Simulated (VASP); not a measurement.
# TaS2 in VASP: further runs, part 2 of 3

VASP 6.6.1. The steps go on from the part before.

**4. Single point, PBE+D3(BJ) (layers slid over each other)**

INCAR

```
  PREC = Accurate
  ENCUT = 400
  EDIFF = 1E-6
  ISMEAR = 0
  SIGMA = 0.1
  LREAL = False
  LASPH = True
  NELM = 120
  ALGO = Normal
  ISIF = 2
  LWAVE = False
  LCHARG = False
  LDIPOL = True
  IDIPOL = 3
  DIPOL = 0.5 0.5 0.388
  GGA = PE
  IVDW = 12
  NBANDS = 32
  GGA_COMPAT = False
  NELMDL = -8
```

KPOINTS

```
Automatic mesh
0
Gamma
  12 12 1
```

POSCAR

```
TaS2
1.0
    3.3435339237      0.0000000000      0.0000000000
   -1.6717669619      2.8955853164      0.0000000000
    0.0000000000      0.0000000000     23.6702361997
S Ta
4 2
Direct
    0.6666666667      0.3333333333      0.1901121713
    0.3333333333      0.6666666667      0.3204496160
    1.2222222222     -0.2222222222      0.4560629648
    0.8888888889      0.1111111111      0.5864004095
    0.0000000000      0.0000000000      0.2552808936
    0.5555555556     -0.5555555556      0.5212316872
```

Potentials or basis: VASP PAW PBE potentials, release 64 (S, Ta_pv).

The run is started by

```sh
cat potpaw_PBE.64/S/POTCAR potpaw_PBE.64/Ta_pv/POTCAR > POTCAR
mpirun -np 1 vasp_std > vasp.out
```

OUTCAR:

```text
PREC = Accurate
   ENCUT = 400
   EDIFF = 1E-6
   ISMEAR = 0
   LREAL = False
   LASPH = True
   NELM = 120
   ISIF = 2
   GGA = PE
   IVDW = 12
   NELMDL = -8
 IVDW          = 12

 ion  position               nearest neighbor table
   1  0.667  0.333  0.190-   5 2.47   5 2.47   5 2.47
   2  0.333  0.667  0.320-   5 2.47   5 2.47   5 2.47
   3  0.222  0.778  0.456-   6 2.47   6 2.47   6 2.47
   4  0.889  0.111  0.586-   6 2.47   6 2.47   6 2.47
   5  0.000  0.000  0.255-   1 2.47   1 2.47   1 2.47   2 2.47   2 2.47   2 2.47
   6  0.556  0.444  0.521-   4 2.47   4 2.47   4 2.47   3 2.47   3 2.47   3 2.47

  LATTYP: Found a hexagonal cell.
 ALAT       =     3.3435339237
 C/A-ratio  =     7.0794066218

  Lattice vectors:

 A1 = (   3.3435339237,   0.0000000000,   0.0000000000)
 A2 = (  -1.6717669619,   2.8955853164,   0.0000000000)
 A3 = (   0.0000000000,   0.0000000000,  23.6702361997)

Analysis of symmetry for initial positions (statically):
=====================================================================
 Subroutine PRICEL returns:
 Original cell was already a primitive cell.

 Routine SETGRP: Setting up the symmetry group for a
 hexagonal supercell.

 Subroutine GETGRP returns: Found  4 space group operations
 (whereof  2 operations were pure point group operations)
 out of a pool of 24 trial point group operations.

The static configuration has the point symmetry C_1h.
 The point group associated with its full space group is C_2h.

Analysis of symmetry for dynamics (positions and initial velocities):
=====================================================================
 Subroutine PRICEL returns:
 Original cell was already a primitive cell.

 Routine SETGRP: Setting up the symmetry group for a
 hexagonal supercell.

 Subroutine GETGRP returns: Found  4 space group operations
 (whereof  2 operations were pure point group operations)
 out of a pool of 24 trial point group operations.

The dynamic configuration has the point symmetry C_1h.
 The point group associated with its full space group is C_2h.

 Subroutine INISYM returns: Found  4 space group operations
 (whereof  2 operations are pure point group operations),
 and found     1 'primitive' translations

----------------------------------------------------------------------------------------

                                     Primitive cell

  volume of cell :     229.1631

  direct lattice vectors                    reciprocal lattice vectors
     3.343533924  0.000000000  0.000000000     0.299084748  0.172676660  0.000000000
    -1.671766962  2.895585316  0.000000000     0.000000000  0.345353319  0.000000000
     0.000000000  0.000000000 23.670236200     0.000000000  0.000000000  0.042247149

  length of vectors
     3.343533924  3.343533924 23.670236200     0.345353319  0.345353319  0.042247149

  position of ions in fractional coordinates (direct lattice)
     0.666666667  0.333333333  0.190112171
     0.333333333  0.666666667  0.320449616
     0.222222222  0.777777778  0.456062965
     0.888888889  0.111111111  0.586400410
     0.000000000  0.000000000  0.255280894
     0.555555556  0.444444444  0.521231687

  ion indices of the primitive-cell ions
   primitive index   ion index
                 1           1
                 2           2
                 3           3
[... 58 lines left out ...]
   number of dos      NEDOS =    301   number of ions     NIONS =      6
   total plane-waves  NPLWV =  92160
   dimension x,y,z NGX =    24 NGY =   24 NGZ =  160
   dimension x,y,z NGXF=    48 NGYF=   48 NGZF=  320
   ions per type =               4   2
   NGX,Y,Z   is equivalent  to a cutoff of  11.93, 11.93, 11.24 a.u.
   NGXF,Y,Z  is equivalent  to a cutoff of  23.87, 23.87, 22.47 a.u.
 SYSTEM =  unknown system
   PREC   = accura    normal or accurate (medium, high low for compatibility)
   ISTART =      0    job   : 0-new  1-cont  2-samecut
   ICHARG =      2    charge: 1-file 2-atom 10-const
   ISPIN  =      1    spin polarized calculation?
   LNONCOLLINEAR =      F non collinear calculations
   LSORBIT =      F    spin-orbit coupling
   LASPH  =      T    aspherical Exc in radial PAW
   ENCUT  =  400.0 eV  29.40 Ry    5.42 a.u.   5.45  5.45 38.60*2*pi/ulx,y,z
   NELM   =    120;   NELMIN=  2; NELMDL= -8     # of ELM steps
   EDIFF  = 0.1E-05   stopping-criterion for ELM
   LREAL  =      F    real-space projection
   EDIFFG = 0.1E-04   stopping-criterion for IOM
   NSW    =      0    number of steps for IOM
   IBRION =     -1    ionic relax: 0-MD 1-quasi-New 2-CG
   NFREE  =      0    steps in history (QN), initial steepest desc. (CG)
   ISIF   =      2    stress and relaxation
   ISYM   =      2    0-nonsym 1-usesym 2-fastsym
   POTIM  = 0.5000    time-step for ionic-motion
   TEBEG  =    0.0;   TEEND  =   0.0 temperature during run
   PSTRESS=    0.0 pullay stress
   NELECT =      46.0000    total number of electrons
   NUPDOWN=      -1.0000    fix difference up-down
   EMIN   =  10.00;   EMAX   =-10.00  energy-range for DOS
   EFERMI =   0.00;   METHOD = LEGACY
   ISMEAR =     0;   SIGMA  =   0.10  broadening in eV -4-tet -1-fermi 0-gaus
   EFERMI_NEDOS =   21; number of points for ismear=-14 and -15
   IALGO  =     38    algorithm
   IMIX   =      4    mixing-type and parameters
     AMIX     =   0.40;   BMIX     =  1.00
     AMIX_MAG =   1.60;   BMIX_MAG =  1.00
  volume/ion in A,a.u.               =      38.19       257.74
  Fermi-wavevector in a.u.,A,eV,Ry     =   0.958545  1.811388 12.501151  0.918809
  Thomas-Fermi vector in A             =   2.087662
   LORBIT       =      0    0 simple, 1 ext, 2 COOP (PROOUT), +10 PAW based schemes
   GGA     = PE    functional components
   LHFCALC =     F    Hartree Fock is set to
   AEXX    =    0.0000 exact exchange contribution
   IVDW    =    12    specifies the selected vdW correction
   LEPSILON=     F    determine dielectric tensor
   LRPA    =     F    only Hartree local field effects (RPA)
 non-spin polarized calculation
 Gauss-broadening in eV      SIGMA  =   0.10
  energy-cutoff  :      400.00
  volume of cell :      229.16
 maximum number of plane-waves:      4245
 NGX is ok and might be reduce to    24
   NGX = 11   NGY = 11   NGZ = 77

 dipolmoment           0.000000      0.000000     -0.000001 electrons x Angstroem

 number of electron      45.9999998 magnetization

 dipolmoment           0.000000      0.000000      0.000000 electrons x Angstroem

 Free energy of the ion-electron system (eV)
  ---------------------------------------------------
  ext. energy  EPLUGINS =         0.00000000
  ---------------------------------------------------
  free energy    TOTEN  =       -46.25853742 eV

  energy without entropy =      -46.24301204  energy(sigma->0) =      -46.25077473

 E-fermi :   0.2978     XC(G=0):  -5.7658

 val. band max:        0.2865326380   @ k =  -0.1667   0.1667   0.0000
 cond. band min:       0.3045058478   @ k =   0.5000   0.3333   0.0000
 fundamental gap:      0.0179732097
 Fermi energy:         0.2978057631

 k-point     1 :       0.0000    0.0000    0.0000
  band No.  band energies     occupation
      1     -35.0280      2.00000
      2     -35.0280      2.00000
      3     -35.0098      2.00000
      4     -35.0098      2.00000
      5     -35.0044      2.00000
      6     -35.0044      2.00000
[... 829 lines left out ...]
     31       5.1141      0.00000
     32       5.4857      0.00000

 [... further k-points ...]

------------------------ aborting loop because EDIFF is reached ----------------------------------------

 vacuum level on the upper side and lower side of the slab       (xc-potential included)        -0.134        -0.134

 Edisp (eV)   -1.99702

 E8    (eV) :    -0.8803

  FORCE on cell =-STRESS in cart. coord.  units (eV):
  Direction    XX          YY          ZZ          XY          YZ          ZX
  --------------------------------------------------------------------------------------
  -------------------------------------------------------------------------------------
  Total      -0.40143    -0.33891    -0.26869     0.05415     0.13099    -0.22688
  in kB      -2.80657    -2.36945    -1.87856     0.37855     0.91580    -1.58621
  external pressure =       -2.35 kB  Pullay stress =        0.00 kB

 VOLUME and BASIS-vectors are now :
 -----------------------------------------------------------------------------
  energy-cutoff  :      400.00
  volume of cell :      229.16
      direct lattice vectors                 reciprocal lattice vectors
     3.343533924  0.000000000  0.000000000     0.299084748  0.172676660  0.000000000
    -1.671766962  2.895585316  0.000000000     0.000000000  0.345353319  0.000000000
     0.000000000  0.000000000 23.670236200     0.000000000  0.000000000  0.042247149

 POSITION                                       TOTAL-FORCE (eV/Angst)
 -----------------------------------------------------------------------------------
      1.67177      0.96520      4.50000         0.014590     -0.008423     -0.023245
     -0.00000      1.93039      7.58512         0.017053     -0.009846     -0.081539
     -0.55726      2.25212     10.79512        -0.017053      0.009846      0.081539
      2.78628      0.32173     13.88024        -0.014590      0.008423      0.023245
      0.00000      0.00000      6.04256         0.005814     -0.003357      0.107895
      1.11451      1.28693     12.33768        -0.005814      0.003357     -0.107895
 -----------------------------------------------------------------------------------
    total drift:                                0.000000     -0.000000     -0.000014

  FREE ENERGIE OF THE ION-ELECTRON SYSTEM (eV)
  ---------------------------------------------------
  free  energy   TOTEN  =       -48.2555585898 eV

  energy  without entropy=      -48.2400332071  energy(sigma->0) =      -48.24779590

 vacuum level on the upper side and lower side of the slab         5.247         5.246
```

Run time: 13 min. Hardware: 1 thread of Intel Xeon 8259CL, shared host; peak memory 0.39 GiB.

Results:

```yaml
Free_energy: -48.2556 eV
Largest_force: 0.108 eV/Å
Band_gap_on_the_k_mesh: zero (bands 23 and 24 overlap by 2.55 eV)
Dispersion_energy_per_atom: -0.333 eV
```

Forces on the atoms (eV/Å):
```
S    0.015 -0.008 -0.023
S    0.017 -0.010 -0.082
S   -0.017  0.010  0.082
S   -0.015  0.008  0.023
Ta   0.006 -0.003  0.108
Ta  -0.006  0.003 -0.108
```

Caveat: the cell differs from its parent crystal (layers slid over each other); spin-orbit coupling is left out, which moves the levels of the heavy elements.

(Continued in part 3 of 3.)

The gap in the log of VASP goes by the Fermi energy; the results here count the filled bands.